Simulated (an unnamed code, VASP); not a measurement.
One calculation of Ta3TiGe8, two programs

```xyz
12
Lattice="2.5292 -4.3854 0.0000 2.5292 4.3854 0.0000 0.0000 0.0000 8.8814" Properties=species:S:1:pos:R:3 pbc="T T T"
Ti    2.5292    0.0000    0.0000
Ta    1.2646    2.1927    6.6558
Ta    1.2646   -2.1927    2.2256
Ta    0.0000    0.0000    4.4407
Ge    3.7767   -0.7658    2.2015
Ge    1.2818   -0.7658    6.6799
Ge    1.2818    0.7658    2.2015
Ge    3.7767    0.7658    6.6799
Ge    2.5292   -1.4103    4.4407
Ge    2.5292    2.9907    0.0000
Ge    2.5292    1.4103    4.4407
Ge    2.5292   -2.9907    0.0000
```

Alike in both runs: functional PBE; k mesh 8 × 8 × 4; occupations gaussian, width 0.1 eV; no spin polarisation.

The unnamed code relaxed the structure, and its values are those at the end. VASP's run is a single point on that final structure, the one shown.

|  | VASP | unnamed code |
| --- | --- | --- |
| version | VASP 6.6.1 | unnamed code |
| potentials or method | VASP PAW PBE potentials, release 64 (Ti_sv, Ta_pv, Ge_d) | scalar-relativistic, plane waves, PAW |
| plane-wave cutoff (eV) | 520 | 420 |
| valence electrons in the cell | 157 | 163 |

```csv
,VASP,unnamed code,unnamed code less VASP
gap on the k mesh at the Fermi level (eV),none,none,-
pressure (GPa),0.1,0.0,-0.12
```

A gap of «none» marks a metal or a gap that the smearing closes. VASP's potentials hold 157 valence electrons a cell and the unnamed code's 163, so a difference there can come from the potentials and not from the codes.

Neither program's run includes spin-orbit coupling.

Run times:

- unnamed code: 267 s of wall time on 4 threads of an Intel Xeon at 2.7 GHz, started by `dft run input.yaml --threads 4 --pin off --max-ram 8192MiB --backend cpu --events-out ev --progress --plain --runs-dir out`.

Each run was timed once on a shared host, so it is rough. The unnamed code's time covers its whole relaxation, of 6 steps. The unnamed code was a development build. These times show the scale of the cost.
